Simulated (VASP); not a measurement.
## Te2Mo: single point with r2SCAN

The system is Te2Mo, a slab with vacuum.

```
CELL_PARAMETERS angstrom
3.56239 0.00000 0.00000
-1.78119 3.08512 0.00000
0.00000 0.00000 24.73015
ATOMIC_POSITIONS crystal
Te 0.33333 0.66667 0.07653
Te 0.66667 0.33333 0.77876
Te 0.66667 0.33333 0.92347
Te 0.33333 0.66667 0.22124
Mo 0.33333 0.66667 0.85107
Mo 0.66667 0.33333 0.14893
```

```json
{
  "Program": "VASP 6.6.1",
  "Task": "single point",
  "Functional": "r2SCAN",
  "Potentials or basis": "VASP PAW PBE potentials, release 64 (Te, Mo_sv)",
  "Cutoff": "520 eV",
  "k mesh": "12 × 12 × 2",
  "Occupations": "gaussian, width 0.02 eV",
  "Spin": "no spin polarisation"
}
```

| Item | Value |
| --- | --- |
| Largest force | 0.026 eV/Å |
| Band gap on the k mesh | 1.09 eV |

Forces on the atoms (eV/Å):
```
Te   0.000  0.000 -0.026
Te   0.000  0.000 -0.026
Te   0.000  0.000  0.026
Te   0.000  0.000  0.026
Mo   0.000  0.000  0.000
Mo   0.000  0.000  0.000
```

Levels at points of the mesh, in eV from the valence-band top:
| k point | band 24 | band 25 | band 26 | band 27 | band 28 | band 29 |
| --- | --- | --- | --- | --- | --- | --- |
| (0.00, 0.00, 0.00) | -1.04 | -0.55 | -0.08 | 3.12 | 3.12 | 3.15 |
| (0.50, 0.00, 0.00) | -0.78 | -0.54 | -0.47 | 1.43 | 1.44 | 1.77 |
| (0.00, 0.00, 0.50) | -1.04 | -0.55 | -0.08 | 3.12 | 3.12 | 3.15 |
| (0.50, 0.00, 0.50) | -0.78 | -0.54 | -0.47 | 1.43 | 1.44 | 1.77 |

Wall time 17 min on 1 thread of AMD EPYC 9R45 96-Core Processor (Zen 5), on a shared host, peak memory 0.57 GiB.

Caveat: there is no dipole correction, which matters where the two faces differ; the PAW data sets were made with another functional, which shifts forces and pressure a little; spin-orbit coupling is left out, which moves the levels of the heavy elements.
